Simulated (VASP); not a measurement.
# HoSiI4: relaxation of cell and atoms with PBE

The system is HoSiI4.

```
Ho Si I
1.0
     0.00000    4.70560    4.70560
     4.70560    0.00000    4.70560
     4.70560    4.70560    0.00000
Ho Si I
1 1 4
Cartesian
  0.0000 0.0000 0.0000
  2.3528 2.3528 2.3528
  5.8820 3.5292 3.5292
  5.8820 5.8820 5.8820
  3.5292 5.8820 3.5292
  3.5292 3.5292 5.8820
```

The cell was built from a structure type or drawn by symmetry, and may not be a known phase.

```yaml
Program: VASP 6.6.1
Task: relaxation of cell and atoms
Functional: PBE
Potentials_or_basis: VASP PAW PBE potentials, release 64 (Ho_3, Si, I), 4f in core
Cutoff: 500 eV
k_mesh: 3 × 3 × 3
Occupations: gaussian, width 0.2 eV
Spin: no spin polarisation
Dipole_correction: no
Mended: yes
Further_INCAR_settings: ALGO = Normal; EDIFF = 1e-07; IBRION = 2; EDIFFG = -0.08; NSW = 36; ISIF = 3
```

* Pressure after relaxing: 0.1 GPa
* Band gap on the k mesh: zero (an odd number of electrons rules out a gap without spin polarisation)

Final structure:
```yaml
crystal:
  lattice:
    - [0.00000, 4.70560, 4.70560]
    - [4.70560, 0.00000, 4.70560]
    - [4.70560, 4.70560, 0.00000]
  atoms:
    - { symbol: Ho, position: [0.00000, 0.00000, 0.00000] }
    - { symbol: Si, position: [0.25000, 0.25000, 0.25000] }
    - { symbol: I, position: [0.12500, 0.62500, 0.62500] }
    - { symbol: I, position: [0.62500, 0.62500, 0.62500] }
    - { symbol: I, position: [0.62500, 0.12500, 0.62500] }
    - { symbol: I, position: [0.62500, 0.62500, 0.12500] }
```

Levels at points of the mesh, in eV from the Fermi level:
```
           k point  band 18  band 19  band 20  band 21  band 22  band 23  band 24
(0.00, 0.00, 0.00)    -0.50    -0.50    -0.50    -0.14     0.46     0.46     0.46
```

Wall time 31 s on 1 thread of Intel(R) Xeon(R) 6975P-C (Granite Rapids) (shared host), peak memory 0.34 GiB.

Caveat: the k points lie up to 0.39 Å⁻¹ apart in the final cell, too coarse for converged energies and pressures of a metal; the relaxation stopped at its first step, so nothing moved; spin-orbit coupling is left out, which moves the levels of the heavy elements; the 4f electrons are frozen in the core, so they carry no moment and show no levels; an odd number of electrons without spin polarisation forces a metal; a magnetic or distorted state may lie lower; the run has no spin polarisation. Spin polarisation is off, so any magnetic state and its effect on volume and gap are missing.
